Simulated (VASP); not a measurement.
Crystal: Bi2Se3.

```
Bi Se
1.0
     2.11413    1.22059   10.84691
    -2.11413    1.22059   10.84691
     0.00000   -2.44119   10.84691
Bi Se
2 3
Cartesian
  0.0000 0.0000 12.8171
  0.0000 0.0000 19.7236
  0.0000 0.0000 0.0000
  0.0000 0.0000 7.2961
  0.0000 0.0000 25.2447
```

```yaml
Program: VASP 6.6.1
Task: relaxation of shape and atoms at fixed volume
Functional: PBE
Potentials_or_basis: VASP PAW PBE potentials, release 64 (Bi_d, Se)
Cutoff: 500 eV
k_mesh: 6 × 6 × 6
Occupations: gaussian, width 0.02 eV
Spin: no spin polarisation
```

At the start: pressure -1.4 GPa; volume 33.59 Å³/atom.

Task: How do energy, volume and symmetry change on relaxing?

Result: Over 10 steps the energy falls by 3.9 meV/atom; space group R-3m (No. 166, to 0.1 Å) before and after.

The path:
| step | energy change (eV) | largest force (eV/Å) | pressure (GPa) | volume (Å³) |
| --- | --- | --- | --- | --- |
| 1 | 0.0000 | 0.2159 | -1.42 | 167.94 |
| 2 | -0.0039 | 0.1398 | -1.25 | 167.94 |
| 3 | -0.0058 | 0.1456 | -1.02 | 167.94 |
| 4 | -0.0087 | 0.1307 | -0.91 | 167.94 |
| 5 | -0.0152 | 0.0856 | -0.61 | 167.94 |
| 6 | -0.0190 | 0.0181 | 0.04 | 167.94 |
| 7 | -0.0193 | 0.0118 | -0.10 | 167.94 |
| 8 | -0.0193 | 0.0124 | -0.08 | 167.94 |
| 9 | -0.0193 | 0.0133 | -0.12 | 167.94 |
| 10 | -0.0193 | 0.0039 | -0.10 | 167.94 |

Final structure:
```cif
data_structure
_symmetry_space_group_name_H-M 'P 1'
_symmetry_Int_Tables_number 1
_cell_length_a 11.3187
_cell_length_b 11.3187
_cell_length_c 11.3187
_cell_angle_alpha 21.322
_cell_angle_beta 21.322
_cell_angle_gamma 21.322
_cell_volume 167.94
loop_
_atom_site_label
_atom_site_type_symbol
_atom_site_fract_x
_atom_site_fract_y
_atom_site_fract_z
_atom_site_occupancy
Bi1 Bi 0.39214 0.39214 0.39214 1
Bi2 Bi 0.60786 0.60786 0.60786 1
Se1 Se 0.00000 0.00000 0.00000 1
Se2 Se 0.22729 0.22729 0.22729 1
Se3 Se 0.77271 0.77271 0.77271 1
```

Run time: the PBE cell relaxation behind this (5 atoms in its input) took 19 min (wall time) on 8 MPI ranks of Intel Xeon 6975P-C (Granite Rapids). Command: `mpirun -np 8 vasp_std > vasp.out`. The host was shared with other jobs, which can slow a run.
